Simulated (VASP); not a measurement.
# AcP3 (Pm-3m) in VASP: notebook, part 2 of 2

VASP 6.6.1.

## (3) Single point, PBEsol

This run uses another cell than the first one, of 20.02 Å³/atom.

Contents of INCAR:

```
SYSTEM = AcP3
  PREC = Accurate
  ENCUT = 520
  EDIFF = 1E-6
  ISMEAR = 0
  SIGMA = 0.05
  LREAL = .False.
  LASPH = .True.
  NELM = 100
  ALGO = Fast
  ISIF = 2
  LWAVE = .False.
  LCHARG = .False.
  GGA = PS
  NBANDS = 21
```

Contents of KPOINTS:

```
regular mesh
0
Gamma
  8 8 8
  0 0 0
```

Contents of POSCAR:

```
AcP3
1.0
    4.3104013641      0.0000000000      0.0000000000
    0.0000000000      4.3104013641      0.0000000000
    0.0000000000      0.0000000000      4.3104013641
Ac P
1 3
Direct
    0.0000000000      0.0000000000      0.0000000000
    0.0000000000      0.5000000000      0.5000000000
    0.5000000000      0.5000000000      0.0000000000
    0.5000000000      0.0000000000      0.5000000000
```

Potentials or basis: VASP PAW PBE potentials, release 64 (Ac, P).

Launch:

```sh
cat potpaw_PBE.64/Ac/POTCAR potpaw_PBE.64/P/POTCAR > POTCAR
mpirun -np 1 vasp_std > vasp.out
```

Run time: 45 s. Hardware: 1 thread of Intel Xeon Platinum 8259CL at 2.50GHz (Skylake/Cascade Lake), shared host; peak memory 0.22 GiB.

Results (log left out):

```
Free energy            : -23.3554 eV
Pressure               : 0.5 GPa
Band gap on the k mesh : zero (bands 13 and 14 overlap by 2.84 eV)
```

Levels at points of the mesh, in eV from the Fermi level:
| k point | band 10 | band 11 | band 12 | band 13 | band 14 | band 15 | band 16 | band 17 |
| --- | --- | --- | --- | --- | --- | --- | --- | --- |
| (0.00, 0.00, 0.00) | -3.29 | -0.62 | -0.62 | -0.62 | 1.97 | 1.97 | 2.40 | 2.40 |
| (0.50, 0.00, 0.00) | -3.14 | -1.27 | -1.17 | -1.17 | -0.64 | 1.45 | 1.45 | 3.24 |
| (0.50, 0.50, 0.00) | -2.72 | -2.57 | -1.67 | -0.54 | -0.54 | 1.90 | 2.93 | 4.24 |
| (0.50, 0.50, 0.50) | -2.49 | -2.49 | 2.14 | 2.14 | 2.14 | 3.24 | 3.24 | 3.48 |

Caveat: the PAW data sets were made with another functional, which shifts forces and pressure a little; spin-orbit coupling is left out, which moves the levels of the heavy elements.

## (4) Single point, PBEsol (20.50 Å³/atom)

This run uses another cell than the first one, of 20.50 Å³/atom.

Contents of INCAR:

```
SYSTEM = AcP3
ALGO = Normal ; EDIFF = 1E-6
ENCUT = 520 ; GGA = PS
ISIF = 2 ; ISMEAR = 0
LASPH = .TRUE. ; LCHARG = .FALSE.
LREAL = .FALSE. ; LWAVE = .FALSE.
NBANDS = 21 ; NELM = 100
PREC = Accurate ; SIGMA = 0.05
```

Contents of KPOINTS:

```
k-points
0
G
  8 8 8
  0 0 0
```

Contents of POSCAR:

```
AcP3
1.0
    4.3447254677      0.0000000000      0.0000000000
    0.0000000000      4.3447254677      0.0000000000
    0.0000000000      0.0000000000      4.3447254677
Ac P
1 3
Direct
    0.0000000000      0.0000000000      0.0000000000
    0.0000000000      0.5000000000      0.5000000000
    0.5000000000      0.5000000000      0.0000000000
    0.5000000000      0.0000000000      0.5000000000
```

Potentials or basis: VASP PAW PBE potentials, release 64 (Ac, P).

Launch:

```sh
cat potpaw_PBE.64/Ac/POTCAR potpaw_PBE.64/P/POTCAR > POTCAR
mpirun -np 1 vasp_std > vasp.out
```

OUTCAR:

```text
SYSTEM = AcP3
   EDIFF = 1E-6
   ENCUT = 520
   GGA = PS
   ISIF = 2
   ISMEAR = 0
   LASPH = .TRUE.
   LREAL = .FALSE.
   NELM = 100
   PREC = Accurate

 ion  position               nearest neighbor table
   1  0.000  0.000  0.000-   2 3.07   3 3.07   4 3.07   2 3.07   4 3.07   2 3.07   3 3.07   2 3.07
                             3 3.07   4 3.07   4 3.07   3 3.07
   2  0.000  0.500  0.500-   1 3.07   1 3.07   1 3.07   1 3.07
   3  0.500  0.500  0.000-   1 3.07   1 3.07   1 3.07   1 3.07
   4  0.500  0.000  0.500-   1 3.07   1 3.07   1 3.07   1 3.07

  LATTYP: Found a simple cubic cell.
 ALAT       =     4.3447254677

  Lattice vectors:

 A1 = (   4.3447254677,   0.0000000000,   0.0000000000)
 A2 = (   0.0000000000,   4.3447254677,   0.0000000000)
 A3 = (   0.0000000000,   0.0000000000,   4.3447254677)

Analysis of symmetry for initial positions (statically):
=====================================================================
 Subroutine PRICEL returns:
 Original cell was already a primitive cell.

 Routine SETGRP: Setting up the symmetry group for a
[... 170 lines left out ...]
  energy without entropy =      -23.34739231  energy(sigma->0) =      -23.34825933

 E-fermi :   7.6280     XC(G=0): -10.9297

 val. band max:        7.5513808532   @ k =   0.5000   0.3750   0.2500
 cond. band min:       7.6737771652   @ k =   0.3750   0.2500   0.1250
 fundamental gap:      0.1223963120
 Fermi energy:         7.6279709141

 k-point     1 :       0.0000    0.0000    0.0000
  band No.  band energies     occupation
      1     -26.2082      2.00000
      2      -6.2828      2.00000
      3      -6.2828      2.00000
      4      -6.2828      2.00000
      5      -4.8356      2.00000
      6      -0.6734      2.00000
[... 565 lines left out ...]
     20      13.5288      0.00000
     21      13.6791      0.00000

 [... further k-points ...]

------------------------ aborting loop because EDIFF is reached ----------------------------------------

  FORCE on cell =-STRESS in cart. coord.  units (eV):
  Direction    XX          YY          ZZ          XY          YZ          ZX
  --------------------------------------------------------------------------------------
  -------------------------------------------------------------------------------------
  Total       -0.7750793     -0.7750793     -0.7750793     -0.0000000     -0.0000000      0.0000000
  in kB      -15.1415285    -15.1415285    -15.1415285     -0.0000000     -0.0000000      0.0000000
  external PRESSURE =     -15.1415285 kB  Pullay stress =       0.0000000 kB

 VOLUME and BASIS-vectors are now :
 -----------------------------------------------------------------------------
  energy-cutoff  :      520.00
  volume of cell :       82.01
      direct lattice vectors                 reciprocal lattice vectors
     4.344725468  0.000000000  0.000000000     0.230164140  0.000000000  0.000000000
     0.000000000  4.344725468  0.000000000     0.000000000  0.230164140  0.000000000
     0.000000000  0.000000000  4.344725468     0.000000000  0.000000000  0.230164140

 POSITION                                       TOTAL-FORCE (eV/Angst)
 -----------------------------------------------------------------------------------
      0.00000      0.00000      0.00000         0.000000      0.000000      0.000000
      0.00000      2.17236      2.17236         0.000000      0.000000      0.000000
      2.17236      2.17236      0.00000         0.000000      0.000000      0.000000
      2.17236      0.00000      2.17236         0.000000      0.000000      0.000000
 -----------------------------------------------------------------------------------
    total drift:                               -0.000000     -0.000000     -0.000000

  FREE ENERGIE OF THE ION-ELECTRON SYSTEM (eV)
  ---------------------------------------------------
  free  energy   TOTEN  =       -23.3491263484 eV

  energy  without entropy=      -23.3473923126  energy(sigma->0) =      -23.34825933
```

Run time: 31 s. Hardware: 1 thread of Intel Xeon Platinum 8259CL at 2.50GHz (Skylake/Cascade Lake), shared host; peak memory 0.22 GiB.

Results:

| Property | Result |
| --- | --- |
| Free energy | -23.3491 eV |
| Pressure | -1.5 GPa |
| Band gap on the k mesh | zero (bands 13 and 14 overlap by 2.75 eV) |

Caveat: the PAW data sets were made with another functional, which shifts forces and pressure a little; spin-orbit coupling is left out, which moves the levels of the heavy elements.

## (5) Overview

```csv
cell,k mesh,gap on the mesh (eV),pressure (GPa)
"a = 4.685 Å, 4 atoms",4 × 4 × 4,none,-12.7
"a = 4.310 Å, 4 atoms",8 × 8 × 8,none,0.5
"a = 4.345 Å, 4 atoms",8 × 8 × 8,none,-1.5
```

Alike in all rows: task single point; level PBEsol; potentials or basis VASP PAW PBE potentials, release 64 (Ac, P); no spin polarisation; cutoff (eV) 520; smearing gaussian 0.05 eV.

Caveats: the PAW data sets were made with another functional, which shifts forces and pressure a little; spin-orbit coupling is left out, which moves the levels of the heavy elements; the cell stands under tension (at least some runs).

Absolute energies hang on the potentials; compare differences alone.

The gap in the log of VASP goes by the Fermi energy; the results here count the filled bands.